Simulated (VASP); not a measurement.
# La2C4N (P1) in VASP: notebook

Runs on La2C4N. Level: PBE. Tasks: single point.

Program: VASP 6.6.1. These are calculated values, not measurements. Logs are shortened: lines on timing, memory, paths and dates and some standing lists are left out, and cuts for length are marked.

## (1) The cell of the first run

The typed cell holds 7 atoms: a = 4.458 Å, b = 4.061 Å, c = 7.237 Å, α = 74.16°, β = 95.25°, γ = 116.67°.

## (2) Single point, PBE

Input file INCAR:

```
PREC = Accurate ; ENCUT = 520
EDIFF = 1E-6 ; ISMEAR = -1
SIGMA = 0.1 ; LREAL = False
LASPH = True ; NELM = 200
ALGO = Normal ; ISIF = 2
LWAVE = False ; LCHARG = True
GGA = PE ; LELF = True
LVHAR = True ; NBANDS = 30
GGA_COMPAT = False ; LMAXMIX = 6
```

Input file KPOINTS:

```
regular mesh
0
Gamma
  4 4 2
```

Input file POSCAR:

```
La2C4N
1.0
   -2.0159840000      2.0568030000      3.4029640000
    4.0611180000     -0.0064680000      0.0213210000
    2.0030480000      6.0879780000     -3.3613640000
La C N
2 4 1
Direct
    0.9848657003      0.0017795743      0.9878033040
    0.4928536246      0.9925518576      0.5080750968
    0.0849042912      0.4216958815      0.2550962122
    0.6127145783      0.3905447107      0.7985128823
    0.3778992752      0.5999706409      0.1843402271
    0.8089519622      0.5762685705      0.6674510786
    0.9293516542      0.7413563033      0.4887854099
```

Potentials or basis: VASP PAW PBE potentials, release 64 (La, C, N).

The run is started by

```sh
$ cat potpaw_PBE.64/La/POTCAR potpaw_PBE.64/C/POTCAR potpaw_PBE.64/N/POTCAR > POTCAR
$ mpirun -np 1 vasp_std > vasp.out
```

OUTCAR:

```text
PREC = Accurate
   ENCUT = 520
   EDIFF = 1E-6
   ISMEAR = -1
   LREAL = False
   LASPH = True
   NELM = 200
   ISIF = 2
   GGA = PE

 ion  position               nearest neighbor table
   1  0.985  0.002  0.988-   5 2.74   4 2.79   3 2.79   3 2.79   4 2.81
   2  0.493  0.993  0.508-   7 2.25   7 2.60   6 2.64   6 2.67   4 2.86
   3  0.085  0.422  0.255-   5 1.25   1 2.79   1 2.79
   4  0.613  0.391  0.799-   6 1.18   1 2.79   1 2.81   2 2.86
   5  0.378  0.600  0.184-   3 1.25   1 2.74
   6  0.809  0.576  0.667-   4 1.18   7 1.32   2 2.64   2 2.67
   7  0.929  0.741  0.489-   6 1.32   2 2.25   2 2.60

  LATTYP: Found a triclinic cell.
 ALAT       =     4.4581155273
 B/A-ratio  =     2.5842361651
 C/A-ratio  =     1.0059541697
 COS(alpha) =     0.0016445269
 COS(beta)  =     0.5875465818
 COS(gamma) =     0.6459286840

  Lattice vectors:

 A1 = (   2.0159840000,  -2.0568030000,  -3.4029640000)
 A2 = (   8.1351720000,  -8.1577170000,   0.0010420000)
 A3 = (  -2.0451340000,  -2.0503350000,  -3.4242850000)

Analysis of symmetry for initial positions (statically):
=====================================================================
 Subroutine PRICEL returns:
 Original cell was already a primitive cell.

 Routine SETGRP: Setting up the symmetry group for a
 triclinic supercell.

 Subroutine GETGRP returns: Found  1 space group operations
 (whereof  1 operations were pure point group operations)
 out of a pool of  2 trial point group operations.

The static configuration has the point symmetry C_1 .

Analysis of symmetry for dynamics (positions and initial velocities):
=====================================================================
 Subroutine PRICEL returns:
 Original cell was already a primitive cell.

 Routine SETGRP: Setting up the symmetry group for a
 triclinic supercell.

 Subroutine GETGRP returns: Found  1 space group operations
 (whereof  1 operations were pure point group operations)
 out of a pool of  2 trial point group operations.

The dynamic configuration has the point symmetry C_1 .

 Subroutine INISYM returns: Found  1 space group operations
 (whereof  1 operations are pure point group operations),
 and found     1 'primitive' translations

----------------------------------------------------------------------------------------

                                     Primitive cell

  volume of cell :     112.5619

  direct lattice vectors                    reciprocal lattice vectors
    -2.015984000  2.056803000  3.402964000    -0.000960010  0.121654030  0.219763201
     4.061118000 -0.006468000  0.021321000     0.245472451 -0.000353976  0.145636743
     2.003048000  6.087978000 -3.361364000     0.000585131  0.123157366 -0.074091535

  length of vectors
     4.458115527  4.061179118  7.237019093     0.251190145  0.285424089  0.143727641

  position of ions in fractional coordinates (direct lattice)
     0.984865700  0.001779574  0.987803304
     0.492853625  0.992551858  0.508075097
     0.084904291  0.421695881  0.255096212
     0.612714578  0.390544711  0.798512882
     0.377899275  0.599970641  0.184340227
     0.808951962  0.576268570  0.667451079
     0.929351654  0.741356303  0.488785410

  ion indices of the primitive-cell ions
   primitive index   ion index
                 1           1
                 2           2
                 3           3
                 4           4
                 5           5
                 6           6
                 7           7

----------------------------------------------------------------------------------------

 KPOINTS: regular mesh

Automatic generation of k-mesh.
 Grid dimensions read from file:
 generate k-points for:    4    4    2

 Generating k-lattice:

  Cartesian coordinates                     Fractional coordinates (reciprocal lattice)
    -0.000240002  0.030413508  0.054940800     0.250000000  0.000000000  0.000000000
     0.061368113 -0.000088494  0.036409186     0.000000000  0.250000000  0.000000000
     0.000292566  0.061578683 -0.037045767     0.000000000  0.000000000  0.500000000

  Length of vectors
     0.062797536  0.071356022  0.071863820

  Shift w.r.t. Gamma in fractional coordinates (k-lattice)
     0.000000000  0.000000000  0.000000000

 Subroutine IBZKPT returns following result:
 ===========================================

 Found     20 irreducible k-points:

 Following reciprocal coordinates:
            Coordinates               Weight
  0.000000  0.000000  0.000000      1.000000
  0.250000  0.000000  0.000000      2.000000
  0.500000  0.000000  0.000000      1.000000
  0.000000  0.250000  0.000000      2.000000
  0.250000  0.250000  0.000000      2.000000
  0.500000  0.250000  0.000000      2.000000
[... 12 lines left out ...]
  0.250000  0.500000  0.500000      2.000000
  0.500000  0.500000  0.500000      1.000000
   k-points           NKPTS =     20   k-points in BZ     NKDIM =     20   number of bands    NBANDS=     30
   number of dos      NEDOS =    301   number of ions     NIONS =      7
   total plane-waves  NPLWV =  58320
   dimension x,y,z NGX =    36 NGY =   30 NGZ =   54
   dimension x,y,z NGXF=    72 NGYF=   60 NGZF=  108
   ions per type =               2   4   1
   NGX,Y,Z   is equivalent  to a cutoff of  13.42, 12.28, 12.40 a.u.
   NGXF,Y,Z  is equivalent  to a cutoff of  26.85, 24.56, 24.81 a.u.
 SYSTEM =  unknown system
   PREC   = accura    normal or accurate (medium, high low for compatibility)
   ISTART =      0    job   : 0-new  1-cont  2-samecut
   ICHARG =      2    charge: 1-file 2-atom 10-const
   ISPIN  =      1    spin polarized calculation?
   LNONCOLLINEAR =      F non collinear calculations
   LSORBIT =      F    spin-orbit coupling
   LASPH  =      T    aspherical Exc in radial PAW
   ENCUT  =  520.0 eV  38.22 Ry    6.18 a.u.   8.29  7.55 13.46*2*pi/ulx,y,z
   NELM   =    200;   NELMIN=  2; NELMDL= -5     # of ELM steps
   EDIFF  = 0.1E-05   stopping-criterion for ELM
   LREAL  =      F    real-space projection
   EDIFFG = 0.1E-04   stopping-criterion for IOM
   NSW    =      0    number of steps for IOM
   IBRION =     -1    ionic relax: 0-MD 1-quasi-New 2-CG
   NFREE  =      0    steps in history (QN), initial steepest desc. (CG)
   ISIF   =      2    stress and relaxation
   ISYM   =      2    0-nonsym 1-usesym 2-fastsym
   POTIM  = 0.5000    time-step for ionic-motion
   TEBEG  =    0.0;   TEEND  =   0.0 temperature during run
   PSTRESS=    0.0 pullay stress
   NELECT =      43.0000    total number of electrons
   NUPDOWN=      -1.0000    fix difference up-down
   EMIN   =  10.00;   EMAX   =-10.00  energy-range for DOS
   EFERMI =   0.00;   METHOD = LEGACY
   ISMEAR =    -1;   SIGMA  =   0.10  broadening in eV -4-tet -1-fermi 0-gaus
   EFERMI_NEDOS =   21; number of points for ismear=-14 and -15
   IALGO  =     38    algorithm
   IMIX   =      4    mixing-type and parameters
     AMIX     =   0.40;   BMIX     =  1.00
     AMIX_MAG =   1.60;   BMIX_MAG =  1.00
  volume/ion in A,a.u.               =      16.08       108.51
  Fermi-wavevector in a.u.,A,eV,Ry     =   1.187865  2.244740 19.198151  1.411024
  Thomas-Fermi vector in A             =   2.324007
   LORBIT       =      0    0 simple, 1 ext, 2 COOP (PROOUT), +10 PAW based schemes
   GGA     = PE    functional components
   LHFCALC =     F    Hartree Fock is set to
   AEXX    =    0.0000 exact exchange contribution
   IVDW    =     0    specifies the selected vdW correction
   LEPSILON=     F    determine dielectric tensor
   LRPA    =     F    only Hartree local field effects (RPA)
 non-spin polarized calculation
  energy-cutoff  :      520.00
  volume of cell :      112.56
 maximum number of plane-waves:      3051
 NGX is ok and might be reduce to    36
   NGX = 17   NGY = 15   NGZ = 27

 number of electron      42.9999997 magnetization

 Free energy of the ion-electron system (eV)
  ---------------------------------------------------
  ext. energy  EPLUGINS =         0.00000000
  ---------------------------------------------------
  free energy    TOTEN  =       -54.86141049 eV

  energy without entropy =      -54.76328449  energy(sigma->0) =      -54.81234749

 E-fermi :   7.4928     XC(G=0): -10.0679

 val. band max:        7.4923206155   @ k =   0.2500   0.5000   0.0000
 cond. band min:       7.5097270727   @ k =   0.5000   0.2500   0.0000
 fundamental gap:      0.0174064573
 Fermi energy:         7.4928053361

 k-point     1 :       0.0000    0.0000    0.0000
  band No.  band energies     occupation
      1     -25.7924      2.00000
      2     -25.5103      2.00000
      3     -11.7016      2.00000
      4     -10.2541      2.00000
      5      -9.5628      2.00000
      6      -9.3273      2.00000
[... 22 lines left out ...]
     29       9.1633      0.00000
     30       9.2065      0.00000

 k-point     2 :       0.2500    0.0000    0.0000
  band No.  band energies     occupation
      1     -25.7824      2.00000
      2     -25.4914      2.00000
      3     -12.3007      2.00000
      4     -10.2000      2.00000
      5      -9.5589      2.00000
      6      -9.3582      2.00000
[... 22 lines left out ...]
     29       9.1500      0.00000
     30       9.2273      0.00000

 k-point     3 :       0.5000    0.0000    0.0000
  band No.  band energies     occupation
      1     -25.7725      2.00000
      2     -25.4722      2.00000
      3     -12.7321      2.00000
      4     -10.1023      2.00000
      5      -9.5611      2.00000
      6      -9.4975      2.00000
[... 550 lines left out ...]
     29       9.1795      0.00000
     30       9.2396      0.00000

 k-point    20 :       0.5000    0.5000    0.5000
  band No.  band energies     occupation
      1     -25.7525      2.00000
      2     -25.4509      2.00000
      3     -12.5568      2.00000
      4     -10.1740      2.00000
      5      -9.7827      2.00000
      6      -9.6432      2.00000
[... 22 lines left out ...]
     29       9.2242      0.00000
     30       9.2710      0.00000

------------------------ aborting loop because EDIFF is reached ----------------------------------------

  FORCE on cell =-STRESS in cart. coord.  units (eV):
  Direction    XX          YY          ZZ          XY          YZ          ZX
  --------------------------------------------------------------------------------------
  -------------------------------------------------------------------------------------
  Total        0.4136873      2.3868488     12.1310779     -0.7295002     -3.5102555      0.7203358
  in kB        5.8883212     33.9738106    172.6707386    -10.3835238    -49.9641013     10.2530802
  external PRESSURE =      70.8442901 kB  Pullay stress =       0.0000000 kB

 VOLUME and BASIS-vectors are now :
 -----------------------------------------------------------------------------
  energy-cutoff  :      520.00
  volume of cell :      112.56
      direct lattice vectors                 reciprocal lattice vectors
    -2.015984000  2.056803000  3.402964000    -0.000960010  0.121654030  0.219763201
     4.061118000 -0.006468000  0.021321000     0.245472451 -0.000353976  0.145636743
     2.003048000  6.087978000 -3.361364000     0.000585131  0.123157366 -0.074091535

 POSITION                                       TOTAL-FORCE (eV/Angst)
 -----------------------------------------------------------------------------------
      0.00037      8.03939      0.03113        -0.085006      0.550679     -0.489844
      4.05498      4.10043     -0.00950         0.256321     -0.530606      2.264471
      2.05236      1.72492     -0.55955         0.032546     -0.641769     -1.998457
      1.95028      6.11904     -0.59072        -0.645034      3.717956    -10.378276
      2.04396      1.89564      0.67914        -0.036867      0.171157      2.185770
      2.04640      5.72356      0.52157         0.617428     -3.708060     10.289627
      2.11624      4.88241      1.53537        -0.139388      0.440643     -1.873290
 -----------------------------------------------------------------------------------
    total drift:                                0.000102     -0.000623      0.000008

  FREE ENERGIE OF THE ION-ELECTRON SYSTEM (eV)
  ---------------------------------------------------
  free  energy   TOTEN  =       -54.8614104856 eV

  energy  without entropy=      -54.7632844893  energy(sigma->0) =      -54.81234749
```

Run time: 2.1 min. Hardware: 1 thread of Intel Xeon 8481C, shared host; peak memory 0.27 GiB.

Results:

* Free energy: -54.8614 eV
* Pressure: 7.1 GPa
* Largest force: 11.043 eV/Å
* Band gap on the k mesh: zero (an odd number of electrons rules out a gap without spin polarisation)

Forces on the atoms (eV/Å):
```
La   -0.085   0.551  -0.490
La    0.256  -0.531   2.264
C     0.033  -0.642  -1.998
C    -0.645   3.718 -10.378
C    -0.037   0.171   2.186
C     0.617  -3.708  10.290
N    -0.139   0.441  -1.873
```

Stress tensor (GPa, compression positive):
```
 0.59 -1.04  1.03
-1.04  3.40 -5.00
 1.03 -5.00 17.27
```

Caveat: the k points lie up to 0.45 Å⁻¹ apart, too coarse for converged energies and pressures of a metal; spin-orbit coupling is left out, which moves the levels of the heavy elements; an odd number of electrons without spin polarisation forces a metal; a magnetic or distorted state may lie lower.

## (3) Single point, PBE

Input file INCAR:

```
PREC = Accurate ; ENCUT = 520
EDIFF = 1E-6 ; ISMEAR = -1
SIGMA = 0.1 ; LREAL = F
LASPH = T ; NELM = 200
ALGO = Normal ; ISIF = 2
LWAVE = F ; LCHARG = F
GGA = PE ; NBANDS = 30
GGA_COMPAT = F ; LMAXMIX = 6
```

Input file KPOINTS:

```
Automatic mesh
0
Gamma
  4 4 2
```

Input file POSCAR:

```
La2C4N
1.0
   -2.0159840000      2.0568030000      3.4029640000
    4.0611180000     -0.0064680000      0.0213210000
    2.0030480000      6.0879780000     -3.3613640000
La C N
2 4 1
Direct
    0.9854720592      0.0035823137      0.9850466415
    0.4869321439      0.9840086934      0.5106437760
    0.1075339525      0.4223061255      0.2770271706
    0.6006835767      0.3850323924      0.7965358296
    0.3812568765      0.6089836222      0.1992335746
    0.8879690651      0.6210169277      0.6718812552
    0.9023372606      0.7663048894      0.4569700277
```

Potentials or basis: VASP PAW PBE potentials, release 64 (La, C, N).

The run is started by

```sh
$ cat potpaw_PBE.64/La/POTCAR potpaw_PBE.64/C/POTCAR potpaw_PBE.64/N/POTCAR > POTCAR
$ mpirun -np 1 vasp_std > vasp.out
```

It took 89 s on 1 thread of Intel Xeon 8481C, shared host; peak memory 0.27 GiB.

It converged, with:

```yaml
Free_energy: -54.2217 eV
Pressure: -2.2 GPa
Largest_force: 6.726 eV/Å
Band_gap_on_the_k_mesh: zero (an odd number of electrons rules out a gap without spin polarisation)
```

Forces on the atoms (eV/Å):
```
La  -0.025  0.755 -0.304
La   0.609 -0.654  1.848
C    0.128 -1.405 -6.144
C    0.513  0.317  1.753
C   -0.028 -0.032  6.726
C   -0.213 -3.007 -1.692
N   -0.985  4.027 -2.188
```

Stress tensor (GPa, compression positive):
```
-1.36  0.35 -0.75
 0.35 -7.02  3.57
-0.75  3.57  1.64
```

Levels at points of the mesh, in eV from the Fermi level:
```
           k point  band 17  band 18  band 19  band 20  band 21  band 22  band 23  band 24  band 25  band 26
(0.00, 0.00, 0.00)    -3.28    -2.91    -2.20    -2.02    -1.41    -0.36     1.28     1.61     1.86     2.00
(0.50, 0.00, 0.00)    -3.51    -3.41    -1.73    -1.68    -0.97     0.41     1.10     1.77     1.88     2.08
(0.00, 0.50, 0.00)    -3.39    -3.11    -2.46    -1.30    -1.02     0.15     1.40     1.76     1.89     2.05
(0.50, 0.50, 0.00)    -3.46    -3.28    -2.28    -1.64    -1.07    -0.57     1.49     1.75     1.89     2.00
(0.00, 0.00, 0.50)    -3.43    -3.31    -2.22    -1.65    -1.42    -0.29     0.94     1.20     1.70     2.00
(0.50, 0.00, 0.50)    -3.61    -3.29    -2.01    -1.52    -0.91     0.58     0.90     1.87     1.94     2.08
(0.00, 0.50, 0.50)    -3.35    -3.17    -2.60    -1.55    -0.88    -0.40     1.56     1.84     1.90     2.00
(0.50, 0.50, 0.50)    -3.32    -3.20    -2.47    -1.50    -1.09     0.03     1.40     1.75     1.90     2.04
```

Caveat: the k points lie up to 0.45 Å⁻¹ apart, too coarse for converged energies and pressures of a metal; spin-orbit coupling is left out, which moves the levels of the heavy elements; an odd number of electrons without spin polarisation forces a metal; a magnetic or distorted state may lie lower.

The gap in the log of VASP goes by the Fermi energy; the results here count the filled bands.